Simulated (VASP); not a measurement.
Runs of VASP 6.6.1 on Ga. Symmetry: Im-3m, No. 229, cubic system. The conventional cell has a = 3.376 Å, b = 3.376 Å, c = 3.376 Å, α = 90.00°, β = 90.00°, γ = 90.00°. Within 3.9 Å of Ga (site symmetry m-3m) lie 14 Ga at 2.92 to 3.38 Å. This isn't the form of Ga at room conditions, which is orthorhombic.

```csv
task,k mesh,cutoff (eV),gap on the mesh (eV),pressure (GPa)
single point,8 × 8 × 8,500,none,0.1
electric field gradients,5 × 5 × 5,400,none,-2.0
single point,13 × 13 × 13,500,none,(a)
electric field gradients,24 × 24 × 24,400,none,-0.4
```

Alike in all rows: level PBE; potentials or basis VASP PAW PBE potentials, release 64 (Ga_d); no spin polarisation; cell as given; smearing fermi-dirac 0.03 eV.

Q: Fill in the values left out.

A: (a) -0.2.

Caveats: some runs use coarse meshes.

A k mesh can miss the band edges, and the runs leave out spin-orbit coupling on Ga.

A gap of «none» marks levels without a gap at the run's occupations.

Cost: 4 timed runs behind this took 2.6 to 36 s of wall time each, on one MPI rank of Intel Xeon Platinum 8375C (Ice Lake). Launch command: `mpirun -np 1 vasp_std > vasp.out`. The hosts were shared with other jobs, which can slow a run.
